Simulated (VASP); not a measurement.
**IrO: relaxation of cell and atoms with PBE**

Crystal: IrO.

```xyz
2
Lattice="0.0000 2.3847 2.3847 2.3847 0.0000 2.3847 2.3847 2.3847 0.0000" Properties=species:S:1:pos:R:3 pbc="T T T"
Ir    0.0000    0.0000    0.0000
O     1.1924    1.1924    1.1924
```

- Program: VASP 6.6.1
- Task: relaxation of cell and atoms
- Functional: PBE
- Potentials or basis: VASP PAW PBE potentials, release 64 (Ir, O)
- Cutoff: 600 eV
- k mesh: 16 × 16 × 16
- Occupations: gaussian, width 0.1 eV
- Spin: no spin polarisation
- Dipole correction: no
- Further INCAR settings: ALGO = Normal; EDIFF = 1e-07; IBRION = 2; EDIFFG = -0.01; NSW = 100; ISIF = 3

```
Relaxed volume                        : 13.64 Å³/atom
Relaxed cell                          : a = 3.379 Å, b = 3.379 Å, c = 3.379 Å, α = 60.00°, β = 60.00°, γ = 60.00°
Space group after relaxing (to 0.1 Å) : F-43m (No. 216)
Energy gained by relaxing             : 0.3 meV/atom
Ionic steps                           : 3
Pressure after relaxing               : 0.0 GPa
Band gap on the k mesh                : zero (an odd number of electrons rules out a gap without spin polarisation)
```

Step by step:
```csv
step,energy change (eV),largest force (eV/Å),pressure (GPa),volume (Å³)
1,0.0000,0.0000,1.05,27.12
2,0.0003,0.0000,-1.27,27.47
3,-0.0005,0.0000,0.01,27.28
```

Final structure:
```xyz
2
Lattice="0.0000 2.3893 2.3893 2.3893 0.0000 2.3893 2.3893 2.3893 0.0000" Properties=species:S:1:pos:R:3 pbc="T T T"
Ir    0.0000    0.0000    0.0000
O     1.1946    1.1946    1.1946
```

Levels at points of the mesh, in eV from the Fermi level:
```tsv
k point	band 3	band 4	band 5	band 6	band 7	band 8	band 9	band 10	band 11
(0.00, 0.00, 0.00)	-8.04	-8.04	-2.48	-2.24	-2.24	1.59	1.59	1.59	13.03
(0.50, 0.00, 0.00)	-7.55	-7.55	-2.12	-1.89	-1.89	0.45	0.45	3.17	5.65
(0.50, 0.50, 0.00)	-6.64	-6.64	-3.35	-1.72	-1.40	-0.47	-0.47	6.05	6.82
```

It took 90 s on 1 thread of Intel(R) Xeon(R) Platinum 8259CL CPU @ 2.50GHz (Skylake/Cascade Lake), with other jobs on the host, peak memory 0.21 GiB.

Caveat: spin-orbit coupling is left out, which moves the levels of the heavy elements; an odd number of electrons without spin polarisation forces a metal; a magnetic or distorted state may lie lower.
